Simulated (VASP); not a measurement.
# V (Im-3m) in VASP: relaxation of cell and atoms with PBE

Aim: the relaxation of cell and atoms of V with PBE.

All numbers are computed with VASP 6.6.1; they aren't measurements. Logs are shortened: lines on timing, memory, paths and dates and some standing lists are left out, and cuts for length are marked.

## (1) The cell of the first run

It takes space group Im-3m (No. 229, cubic). The conventional cell has a = 3.024 Å, b = 3.024 Å, c = 3.024 Å, α = 90.00°, β = 90.00°, γ = 90.00°. Within 3.5 Å of V (site symmetry m-3m) lie 14 V at 2.62 to 3.02 Å.

## (2) Relaxation of cell and atoms, PBE

Contents of INCAR:

```
PREC = Accurate
ENCUT = 500
EDIFF = 1E-7
ISMEAR = -1
SIGMA = 0.1
LREAL = False
LASPH = True
NELM = 120
ALGO = Normal
ISIF = 3
LWAVE = False
LCHARG = False
GGA = PE
IBRION = 2
NSW = 80
EDIFFG = -0.01
GGA_COMPAT = False
NELMIN = 4
```

Contents of KPOINTS:

```
regular mesh
0
Gamma
  15 15 15
```

Contents of POSCAR:

```
V
1.0
   -1.5120000000      1.5120000000      1.5120000000
    1.5120000000     -1.5120000000      1.5120000000
    1.5120000000      1.5120000000     -1.5120000000
V
1
Direct
    0.0000000000      0.0000000000      0.0000000000
```

Potentials or basis: VASP PAW PBE potentials, release 64 (V_sv).

Started as:

```sh
> cat potpaw_PBE.64/V_sv/POTCAR > POTCAR
> mpirun -np 1 vasp_std > vasp.out
```

OUTCAR:

```text
PREC = Accurate
   ENCUT = 500
   EDIFF = 1E-7
   ISMEAR = -1
   LREAL = False
   LASPH = True
   NELM = 120
   ISIF = 3
   GGA = PE
   IBRION = 2
   NSW = 80
   EDIFFG = -0.01
   NELMIN = 4

 ion  position               nearest neighbor table
   1  0.000  0.000  0.000-

  LATTYP: Found a body centered cubic cell.
 ALAT       =     3.0240000000

  Lattice vectors:

 A1 = (  -1.5120000000,   1.5120000000,   1.5120000000)
 A2 = (   1.5120000000,  -1.5120000000,   1.5120000000)
 A3 = (   1.5120000000,   1.5120000000,  -1.5120000000)

Analysis of symmetry for initial positions (statically):
=====================================================================
 Subroutine PRICEL returns:
 Original cell was already a primitive cell.

 Routine SETGRP: Setting up the symmetry group for a
 body centered cubic supercell.

 Subroutine GETGRP returns: Found 48 space group operations
 (whereof 48 operations were pure point group operations)
 out of a pool of 48 trial point group operations.

The static configuration has the point symmetry O_h .

Analysis of symmetry for dynamics (positions and initial velocities):
=====================================================================
 Subroutine PRICEL returns:
 Original cell was already a primitive cell.

 Routine SETGRP: Setting up the symmetry group for a
 body centered cubic supercell.

 Subroutine GETGRP returns: Found 48 space group operations
 (whereof 48 operations were pure point group operations)
 out of a pool of 48 trial point group operations.

The dynamic configuration has the point symmetry O_h .

 Subroutine INISYM returns: Found 48 space group operations
 (whereof 48 operations are pure point group operations),
 and found     1 'primitive' translations

----------------------------------------------------------------------------------------

                                     Primitive cell

  volume of cell :      13.8266

  direct lattice vectors                    reciprocal lattice vectors
    -1.512000000  1.512000000  1.512000000     0.000000000  0.330687831  0.330687831
     1.512000000 -1.512000000  1.512000000     0.330687831  0.000000000  0.330687831
     1.512000000  1.512000000 -1.512000000     0.330687831  0.330687831  0.000000000

  length of vectors
     2.618860821  2.618860821  2.618860821     0.467663215  0.467663215  0.467663215

  position of ions in fractional coordinates (direct lattice)
     0.000000000  0.000000000  0.000000000

  ion indices of the primitive-cell ions
[... 83 lines left out ...]
   TEBEG  =    0.0;   TEEND  =   0.0 temperature during run
   PSTRESS=    0.0 pullay stress
   NELECT =      13.0000    total number of electrons
   NUPDOWN=      -1.0000    fix difference up-down
   EMIN   =  10.00;   EMAX   =-10.00  energy-range for DOS
   EFERMI =   0.00;   METHOD = LEGACY
   ISMEAR =    -1;   SIGMA  =   0.10  broadening in eV -4-tet -1-fermi 0-gaus
   EFERMI_NEDOS =   21; number of points for ismear=-14 and -15
   IALGO  =     38    algorithm
   IMIX   =      4    mixing-type and parameters
     AMIX     =   0.40;   BMIX     =  1.00
     AMIX_MAG =   1.60;   BMIX_MAG =  1.00
  volume/ion in A,a.u.               =      13.83        93.31
  Fermi-wavevector in a.u.,A,eV,Ry     =   1.603802  3.030747 34.996657  2.572182
  Thomas-Fermi vector in A             =   2.700408
   LORBIT       =      0    0 simple, 1 ext, 2 COOP (PROOUT), +10 PAW based schemes
   GGA     = PE    functional components
   LHFCALC =     F    Hartree Fock is set to
   AEXX    =    0.0000 exact exchange contribution
   IVDW    =     0    specifies the selected vdW correction
   LEPSILON=     F    determine dielectric tensor
   LRPA    =     F    only Hartree local field effects (RPA)
 conjugate gradient relaxation of ions
 non-spin polarized calculation
  energy-cutoff  :      500.00
  volume of cell :       13.83
 maximum number of plane-waves:       370
   NGX =  9   NGY =  9   NGZ =  9

--------------------------------------- Ionic step        1  -------------------------------------------

 number of electron      12.9999995 magnetization

 Free energy of the ion-electron system (eV)
  ---------------------------------------------------
  ext. energy  EPLUGINS =         0.00000000
  ---------------------------------------------------
  free energy    TOTEN  =        -9.01684220 eV

  energy without entropy =       -8.95946330  energy(sigma->0) =       -8.98815275

------------------------ aborting loop because EDIFF is reached ----------------------------------------

  FORCE on cell =-STRESS in cart. coord.  units (eV):
  Direction    XX          YY          ZZ          XY          YZ          ZX
  --------------------------------------------------------------------------------------
  -------------------------------------------------------------------------------------
  Total       -0.3729092     -0.3729092     -0.3729092      0.0000000      0.0000000     -0.0000000
  in kB      -43.2113953    -43.2113953    -43.2113953      0.0000000      0.0000000     -0.0000000
  external PRESSURE =     -43.2113953 kB  Pullay stress =       0.0000000 kB
[... 22 lines left out ...]
--------------------------------------- Ionic step        2  -------------------------------------------

 number of electron      12.9999997 magnetization

 E-fermi :  10.0917     XC(G=0): -13.0580

 val. band max:       10.0557863113   @ k =  -0.2667   0.2667   0.1333
 cond. band min:      10.0953976013   @ k =   0.0667   0.0667   0.0667
 fundamental gap:      0.0396112900
 Fermi energy:        10.0917331428

 k-point     1 :       0.0000    0.0000    0.0000
  band No.  band energies     occupation
      1     -53.6152      2.00000
      2     -26.8684      2.00000
      3     -26.8684      2.00000
      4     -26.8684      2.00000
      5       3.4183      2.00000
      6      10.4870      0.03770
      7      10.4870      0.03770
      8      10.4870      0.03770
      9      12.5696      0.00000
     10      12.5696      0.00000
[... 333 lines left out ...]
--------------------------------------- Ionic step        3  -------------------------------------------

 number of electron      12.9999990 magnetization

 Free energy of the ion-electron system (eV)
  ---------------------------------------------------
  ext. energy  EPLUGINS =         0.00000000
  ---------------------------------------------------
  free energy    TOTEN  =        -9.02149671 eV

  energy without entropy =       -8.96596238  energy(sigma->0) =       -8.99372955

 E-fermi :   9.7146     XC(G=0): -12.8955

 val. band max:        9.6917256458   @ k =  -0.2667   0.2667   0.1333
 cond. band min:       9.7303567194   @ k =   0.0667   0.0667   0.0667
 fundamental gap:      0.0386310736
 Fermi energy:         9.7146359882

 k-point     1 :       0.0000    0.0000    0.0000
  band No.  band energies     occupation
      1     -54.0259      2.00000
      2     -27.3296      2.00000
      3     -27.3296      2.00000
      4     -27.3296      2.00000
      5       3.1050      2.00000
      6      10.1046      0.03968
      7      10.1046      0.03968
      8      10.1046      0.03968
      9      12.1110      0.00000
     10      12.1110      0.00000
[... 327 lines left out ...]
  FREE ENERGIE OF THE ION-ELECTRON SYSTEM (eV)
  ---------------------------------------------------
  free  energy   TOTEN  =        -9.0214967104 eV

  energy  without entropy=       -8.9659623820  energy(sigma->0) =       -8.99372955

 reached required accuracy - stopping structural energy minimisation
```

Run time: 40 s. Hardware: 1 thread of Intel Xeon 8481C, shared host; peak memory 0.14 GiB.

Results:

- Free energy: -9.0215 eV
- Relaxed volume: 13.49 Å³/atom
- Relaxed cell: a = 2.597 Å, b = 2.597 Å, c = 2.597 Å, α = 109.47°, β = 109.47°, γ = 109.47°
- Space group after relaxing (to 0.1 Å): Im-3m (No. 229)
- Energy gained by relaxing: 4.7 meV/atom
- Ionic steps: 3
- Pressure after relaxing: 0.0 GPa
- Band gap on the k mesh: zero (an odd number of electrons rules out a gap without spin polarisation)

The path:
| step | energy change (eV) | largest force (eV/Å) | pressure (GPa) | volume (Å³) |
| --- | --- | --- | --- | --- |
| 1 | 0.0000 | 0.0000 | -4.32 | 13.83 |
| 2 | 0.0022 | 0.0000 | 5.74 | 13.09 |
| 3 | -0.0047 | 0.0000 | -0.02 | 13.49 |

Final structure:
```yaml
crystal:
  lattice:
    - [-1.49964, 1.49964, 1.49964]
    - [1.49964, -1.49964, 1.49964]
    - [1.49964, 1.49964, -1.49964]
  atoms:
    - { symbol: V, position: [0.00000, 0.00000, 0.00000] }
```

The gap in the log of VASP goes by the Fermi energy; the results here count the filled bands.